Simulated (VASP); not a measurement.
# Nd (P6_3/mmc) in VASP: single point with PBEsol

Aim: the single point of Nd with PBEsol.

All numbers are computed with VASP 6.6.1; they aren't measurements. Logs are shortened: lines on timing, memory, paths and dates and some standing lists are left out, and cuts for length are marked.

### 1 The cell of the first run

The structure is hexagonal, space group P6_3/mmc (No. 194). Conventional cell: a = 3.657 Å, b = 3.657 Å, c = 5.902 Å, α = 90.00°, β = 90.00°, γ = 120.00°. Nd (site symmetry -6m2) has 12 Nd at 3.63 to 3.66 Å within 4.8 Å.

### 2 Single point, PBEsol

Contents of INCAR:

```
SYSTEM = Nd
ALGO = All
EDIFF = 1E-6
ENCUT = 690
GGA = PS
GGA_COMPAT = .False.
ISEARCH = 1
ISIF = 2
ISMEAR = -1
KPAR = 4
LASPH = .True.
LCHARG = .False.
LMAXMIX = 6
LREAL = .False.
LWAVE = .False.
NBANDS = 21
NELM = 300
PREC = Accurate
SIGMA = 0.05
```

Contents of KPOINTS:

```
k-points
0
Gamma
  7 7 4
  0 0 0
```

Contents of POSCAR:

```
Nd
1.0
    3.6570000000      0.0000000000      0.0000000000
   -1.8285000000      3.1670549016      0.0000000000
    0.0000000000      0.0000000000      5.9020000000
Nd
2
Direct
    0.6666666667      0.3333333333      0.7500000000
    0.3333333333      0.6666666667      0.2500000000
```

Potentials or basis: VASP PAW PBE potentials, release 64 (Nd).

Run with:

```sh
$ cat potpaw_PBE.64/Nd/POTCAR > POTCAR
$ mpirun -np 4 vasp_std > vasp.out
```

OUTCAR:

```text
SYSTEM = Nd
   EDIFF = 1E-6
   ENCUT = 690
   GGA = PS
   ISIF = 2
   ISMEAR = -1
   LASPH = .True.
   LREAL = .False.
   NELM = 300
   PREC = Accurate

 ion  position               nearest neighbor table
   1  0.667  0.333  0.750-
   2  0.333  0.667  0.250-

  LATTYP: Found a hexagonal cell.
 ALAT       =     3.6570000000
 C/A-ratio  =     1.6138911676

  Lattice vectors:

 A1 = (   3.6570000000,   0.0000000000,   0.0000000000)
 A2 = (  -1.8285000000,   3.1670549016,   0.0000000000)
 A3 = (   0.0000000000,   0.0000000000,   5.9020000000)

Analysis of symmetry for initial positions (statically):
=====================================================================
 Subroutine PRICEL returns:
 Original cell was already a primitive cell.

 Routine SETGRP: Setting up the symmetry group for a
 hexagonal supercell.

 Subroutine GETGRP returns: Found 24 space group operations
 (whereof 12 operations were pure point group operations)
 out of a pool of 24 trial point group operations.

The static configuration has the point symmetry D_3d.
 The point group associated with its full space group is D_6h.

Analysis of symmetry for dynamics (positions and initial velocities):
=====================================================================
 Subroutine PRICEL returns:
 Original cell was already a primitive cell.

 Routine SETGRP: Setting up the symmetry group for a
 hexagonal supercell.

 Subroutine GETGRP returns: Found 24 space group operations
 (whereof 12 operations were pure point group operations)
 out of a pool of 24 trial point group operations.

The dynamic configuration has the point symmetry D_3d.
 The point group associated with its full space group is D_6h.

 Subroutine INISYM returns: Found 24 space group operations
 (whereof 12 operations are pure point group operations),
 and found     1 'primitive' translations

----------------------------------------------------------------------------------------

                                     Primitive cell

  volume of cell :      68.3565

  direct lattice vectors                    reciprocal lattice vectors
     3.657000000  0.000000000  0.000000000     0.273448182  0.157875381  0.000000000
    -1.828500000  3.167054902  0.000000000     0.000000000  0.315750762  0.000000000
     0.000000000  0.000000000  5.902000000     0.000000000  0.000000000  0.169434090

  length of vectors
     3.657000000  3.657000000  5.902000000     0.315750762  0.315750762  0.169434090

  position of ions in fractional coordinates (direct lattice)
     0.666666667  0.333333333  0.750000000
     0.333333333  0.666666667  0.250000000

  ion indices of the primitive-cell ions
   primitive index   ion index
                 1           1
                 2           2

----------------------------------------------------------------------------------------

 KPOINTS: k-points

Automatic generation of k-mesh.
 Grid dimensions read from file:
 generate k-points for:    7    7    4

 Generating k-lattice:

  Cartesian coordinates                     Fractional coordinates (reciprocal lattice)
     0.039064026  0.022553626  0.000000000     0.142857143 -0.000000000  0.000000000
     0.000000000  0.045107252  0.000000000     0.000000000  0.142857143  0.000000000
     0.000000000  0.000000000  0.042358523     0.000000000  0.000000000  0.250000000

  Length of vectors
     0.045107252  0.045107252  0.042358523

  Shift w.r.t. Gamma in fractional coordinates (k-lattice)
     0.000000000  0.000000000  0.000000000

 Subroutine IBZKPT returns following result:
 ===========================================

 Found     24 irreducible k-points:

 Following reciprocal coordinates:
            Coordinates               Weight
  0.000000  0.000000  0.000000      1.000000
  0.142857  0.000000  0.000000      6.000000
  0.285714  0.000000  0.000000      6.000000
  0.428571  0.000000  0.000000      6.000000
  0.142857  0.142857  0.000000      6.000000
  0.285714  0.142857  0.000000     12.000000
[... 16 lines left out ...]
  0.428571  0.142857  0.500000      6.000000
  0.285714  0.285714  0.500000      6.000000
   k-points           NKPTS =     24   k-points in BZ     NKDIM =     24   number of bands    NBANDS=     21
   number of dos      NEDOS =    301   number of ions     NIONS =      2
   total plane-waves  NPLWV =  55296
   dimension x,y,z NGX =    32 NGY =   32 NGZ =   54
   dimension x,y,z NGXF=    64 NGYF=   64 NGZF=  108
   ions per type =               2
   NGX,Y,Z   is equivalent  to a cutoff of  14.55, 14.55, 15.21 a.u.
   NGXF,Y,Z  is equivalent  to a cutoff of  29.09, 29.09, 30.42 a.u.
 SYSTEM =  Nd
   PREC   = accura    normal or accurate (medium, high low for compatibility)
   ISTART =      0    job   : 0-new  1-cont  2-samecut
   ICHARG =      2    charge: 1-file 2-atom 10-const
   ISPIN  =      1    spin polarized calculation?
   LNONCOLLINEAR =      F non collinear calculations
   LSORBIT =      F    spin-orbit coupling
   LASPH  =      T    aspherical Exc in radial PAW
   ENCUT  =  690.0 eV  50.71 Ry    7.12 a.u.   7.83  7.83 12.64*2*pi/ulx,y,z
   NELM   =    300;   NELMIN=  2; NELMDL= -5     # of ELM steps
   EDIFF  = 0.1E-05   stopping-criterion for ELM
   LREAL  =      F    real-space projection
   EDIFFG = 0.1E-04   stopping-criterion for IOM
   NSW    =      0    number of steps for IOM
   IBRION =     -1    ionic relax: 0-MD 1-quasi-New 2-CG
   NFREE  =      0    steps in history (QN), initial steepest desc. (CG)
   ISIF   =      2    stress and relaxation
   ISYM   =      2    0-nonsym 1-usesym 2-fastsym
   POTIM  = 0.5000    time-step for ionic-motion
   TEBEG  =    0.0;   TEEND  =   0.0 temperature during run
   PSTRESS=    0.0 pullay stress
   NELECT =      28.0000    total number of electrons
   NUPDOWN=      -1.0000    fix difference up-down
   EMIN   =  10.00;   EMAX   =-10.00  energy-range for DOS
   EFERMI =   0.00;   METHOD = LEGACY
   ISMEAR =    -1;   SIGMA  =   0.05  broadening in eV -4-tet -1-fermi 0-gaus
   EFERMI_NEDOS =   21; number of points for ismear=-14 and -15
   IALGO  =     58    algorithm
   IMIX   =      4    mixing-type and parameters
     AMIX     =   0.40;   BMIX     =  1.00
     AMIX_MAG =   1.60;   BMIX_MAG =  1.00
  volume/ion in A,a.u.               =      34.18       230.65
  Fermi-wavevector in a.u.,A,eV,Ry     =   1.215815  2.297558 20.112224  1.478207
  Thomas-Fermi vector in A             =   2.351190
   LORBIT       =      0    0 simple, 1 ext, 2 COOP (PROOUT), +10 PAW based schemes
   GGA     = PS    functional components
   LHFCALC =     F    Hartree Fock is set to
   AEXX    =    0.0000 exact exchange contribution
   IVDW    =     0    specifies the selected vdW correction
   LEPSILON=     F    determine dielectric tensor
   LRPA    =     F    only Hartree local field effects (RPA)
 non-spin polarized calculation
  energy-cutoff  :      690.00
  volume of cell :       68.36
 maximum number of plane-waves:      2844
 NGX is ok and might be reduce to    32

 number of electron      27.9999999 magnetization

 Free energy of the ion-electron system (eV)
  ---------------------------------------------------
  ext. energy  EPLUGINS =         0.00000000
  ---------------------------------------------------
  free energy    TOTEN  =       -10.32861480 eV

  energy without entropy =       -9.98776702  energy(sigma->0) =      -10.15819091

 E-fermi :   4.4250     XC(G=0): -10.1103

 val. band max:        4.4226176758   @ k =   0.2857   0.1429   0.0000
 cond. band min:       4.4271468328   @ k =   0.4286   0.1429   0.0000
 fundamental gap:      0.0045291570
 Fermi energy:         4.4249857691

 k-point     1 :       0.0000    0.0000    0.0000
  band No.  band energies     occupation
      1     -32.6125      2.00000
      2     -32.4650      2.00000
      3     -14.4266      2.00000
      4     -13.4188      2.00000
      5     -13.4188      2.00000
      6     -13.2593      2.00000
[... 13 lines left out ...]
     20       4.5564      0.13538
     21       4.6866      0.01071

 k-point     2 :       0.1429    0.0000    0.0000
  band No.  band energies     occupation
      1     -32.5895      2.00000
      2     -32.4548      2.00000
      3     -14.3541      2.00000
      4     -13.5925      2.00000
      5     -13.4727      2.00000
      6     -13.4372      2.00000
[... 13 lines left out ...]
     20       4.6087      0.04970
     21       4.6237      0.03713

 k-point     3 :       0.2857    0.0000    0.0000
  band No.  band energies     occupation
      1     -32.5345      2.00000
      2     -32.4346      2.00000
      3     -14.1645      2.00000
      4     -13.9729      2.00000
      5     -13.8022      2.00000
      6     -13.5845      2.00000
[... 13 lines left out ...]
     20       4.5884      0.07386
     21       4.5939      0.06646

 k-point     4 :       0.4286    0.0000    0.0000
  band No.  band energies     occupation
      1     -32.4829      2.00000
      2     -32.4253      2.00000
      3     -14.2657      2.00000
      4     -14.0692      2.00000
      5     -13.9511      2.00000
      6     -13.6681      2.00000
[... 13 lines left out ...]
     20       4.6123      0.04647
     21       4.6677      0.01557

 k-point     5 :       0.1429    0.1429    0.0000
  band No.  band energies     occupation
      1     -32.5504      2.00000
      2     -32.4396      2.00000
      3     -14.2223      2.00000
      4     -13.8038      2.00000
      5     -13.7651      2.00000
      6     -13.5199      2.00000
[... 13 lines left out ...]
     20       4.5923      0.06856
     21       4.6512      0.02159
[... 382 lines left out ...]
     20       4.5833      0.08143
     21       4.6661      0.01607

 k-point    22 :       0.2857    0.1429    0.5000
  band No.  band energies     occupation
      1     -32.4610      2.00000
      2     -32.4610      2.00000
      3     -14.2164      2.00000
      4     -14.2164      2.00000
      5     -13.6618      2.00000
      6     -13.6618      2.00000
[... 13 lines left out ...]
     20       4.5714      0.10213
     21       4.6515      0.02147

 k-point    23 :       0.4286    0.1429    0.5000
  band No.  band energies     occupation
      1     -32.4455      2.00000
      2     -32.4455      2.00000
      3     -14.3145      2.00000
      4     -14.3145      2.00000
      5     -13.7157      2.00000
      6     -13.7157      2.00000
[... 13 lines left out ...]
     20       4.5979      0.06141
     21       4.6670      0.01578

 k-point    24 :       0.2857    0.2857    0.5000
  band No.  band energies     occupation
      1     -32.4417      2.00000
      2     -32.4417      2.00000
      3     -14.2204      2.00000
      4     -14.2204      2.00000
      5     -13.8788      2.00000
      6     -13.8788      2.00000
[... 13 lines left out ...]
     20       4.6042      0.05429
     21       4.6692      0.01510

------------------------ aborting loop because EDIFF is reached ----------------------------------------

  FORCE on cell =-STRESS in cart. coord.  units (eV):
  Direction    XX          YY          ZZ          XY          YZ          ZX
  --------------------------------------------------------------------------------------
  -------------------------------------------------------------------------------------
  Total       -3.6486738     -3.6486738     -3.4682148      0.0000000     -0.0000000      0.0000000
  in kB      -85.5196391    -85.5196391    -81.2899424      0.0000000     -0.0000000      0.0000000
  external PRESSURE =     -84.1097402 kB  Pullay stress =       0.0000000 kB

 VOLUME and BASIS-vectors are now :
 -----------------------------------------------------------------------------
  energy-cutoff  :      690.00
  volume of cell :       68.36
      direct lattice vectors                 reciprocal lattice vectors
     3.657000000  0.000000000  0.000000000     0.273448182  0.157875381  0.000000000
    -1.828500000  3.167054902  0.000000000     0.000000000  0.315750762  0.000000000
     0.000000000  0.000000000  5.902000000     0.000000000  0.000000000  0.169434090

 POSITION                                       TOTAL-FORCE (eV/Angst)
 -----------------------------------------------------------------------------------
      1.82850      1.05568      4.42650         0.000000      0.000000      0.000000
     -0.00000      2.11137      1.47550        -0.000000      0.000000      0.000000
 -----------------------------------------------------------------------------------
    total drift:                               -0.000000      0.000000     -0.000000

  FREE ENERGIE OF THE ION-ELECTRON SYSTEM (eV)
  ---------------------------------------------------
  free  energy   TOTEN  =       -10.3286147962 eV

  energy  without entropy=       -9.9877697501  energy(sigma->0) =      -10.15819227
```

Run time: 8.8 min. Hardware: 4 MPI ranks of AMD EPYC 7R43 (Zen 3), shared host; peak memory 0.25 GiB.

Results:

```yaml
Free_energy: -10.3286 eV
Pressure: -8.4 GPa
Band_gap_on_the_k_mesh: zero (bands 14 and 15 overlap by 0.04 eV)
```

Caveat: the cell stands under tension; the PAW data sets were made with another functional, which shifts forces and pressure a little; spin-orbit coupling is left out, which moves the levels of the heavy elements; semilocal functionals describe open f shells poorly, which spoils levels, moments and volumes. Spin polarisation is off, so any magnetic state and its effect on volume and gap are missing.
